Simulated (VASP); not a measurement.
Write the native input for VASP 6.6.1 that does the following.

```yaml
Task: single point
Functional: LDA
Potentials_or_basis: VASP PAW LDA potentials, release 64 (Cr_pv, Co, Pt)
Cutoff: 520 eV
k_mesh: 8 × 8 × 8
Occupations: fermi-dirac, width 0.05 eV
Spin: no spin polarisation
Dipole_correction: no
Further_INCAR_settings: ALGO = Normal; EDIFF = 1e-07; NBANDS = 28
```

The structure of CrCoPt2 lies in POSCAR:

```
CrCoPt2
1.0
    3.8190000000      0.0000000000      0.0000000000
    0.0000000000      3.8190000000      0.0000000000
    0.0000000000      0.0000000000      3.7460000000
Cr Co Pt
1 1 2
Direct
    0.0000000000      0.0000000000      0.0000000000
    0.5000000000      0.5000000000      0.0000000000
    0.0000000000      0.5000000000      0.5000000000
    0.5000000000      0.0000000000      0.5000000000
```

These files were run (other wordings do the same):

INCAR

```
  PREC = Accurate
  ENCUT = 520
  EDIFF = 1E-7
  ISMEAR = -1
  SIGMA = 0.05
  LREAL = F
  LASPH = T
  NELM = 80
  ALGO = Normal
  ISIF = 2
  LWAVE = F
  LCHARG = T
  GGA = CA
  LELF = T
  LVHAR = T
  NBANDS = 28
```

KPOINTS

```
regular mesh
0
Gamma
  8 8 8
```

Potentials or basis: VASP PAW LDA potentials, release 64 (Cr_pv, Co, Pt).

Command:

```sh
$ cat potpaw_LDA.64/Cr_pv/POTCAR potpaw_LDA.64/Co/POTCAR potpaw_LDA.64/Pt/POTCAR > POTCAR
$ mpirun -np 1 vasp_std > vasp.out
```

Results of the run:

```yaml
Pressure: -20.5 GPa
Band_gap_on_the_k_mesh: zero (an odd number of electrons rules out a gap without spin polarisation)
```

Caveat: the cell stands under tension; spin-orbit coupling is left out, which moves the levels of the heavy elements; the run has no spin polarisation.

It took 3.4 min on 1 thread of Intel Xeon 8259CL (shared host), peak memory 0.24 GiB.
